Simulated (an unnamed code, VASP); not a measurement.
# One calculation of InSe, two programs

```
In Se
1.0
     4.01952    0.00000    0.00000
     0.00000    4.01952    0.00000
     0.00000    0.00000    4.01952
In Se
1 1
Direct
  0.00000 0.00000 0.00000
  0.50000 0.50000 0.50000
```

Alike in both runs: task relaxation of cell and atoms; functional r2SCAN; k mesh 4 × 4 × 4; occupations gaussian, width 0.1 eV; no spin polarisation.

|  | VASP | unnamed code |
| --- | --- | --- |
| version | VASP 6.6.1 | unnamed code |
| potentials or method | VASP PAW PBE potentials, release 64 (In_d, Se), cutoff 600 eV | scalar-relativistic, plane waves, PAW |
| valence electrons in the cell | 19 | 29 |

VASP gave:

```
gap on the k mesh at the Fermi level, each at its own relaxed structure (eV) : none
relaxed volume (Å³/atom)                                                     : 23.98
relaxed length of the cell vector where the two differ most in proportion (Å)              : 3.633
```

**Question.** What did the unnamed code give for the same quantities?

**Answer.** gap on the k mesh at the Fermi level, each at its own relaxed structure (eV): none; relaxed volume (Å³/atom): 23.93; relaxed length of the cell vector where the two differ most in proportion (Å): 3.631.

VASP's potentials were made for PBE, not for r2SCAN. A gap of «none» marks a metal or a gap that the smearing closes. VASP's potentials hold 19 valence electrons a cell and the unnamed code's 29, so a difference there can come from the potentials and not from the codes.

The k mesh is coarse, so the values compare programs but aren't converged. Noted on VASP's run: the volume moved by over 15 %.

Run times:

- unnamed code: 12 s of wall time on 1 thread of an Arm Neoverse V2, started by `dft run input.yaml --threads 1 --pin off --max-ram 3072MiB --backend cpu --events-out ev --progress --plain --runs-dir out`.

Each time is that of a single run on a shared host, so it is rough. The unnamed code's time covers its whole relaxation, of 4 steps. The unnamed code was a development build.
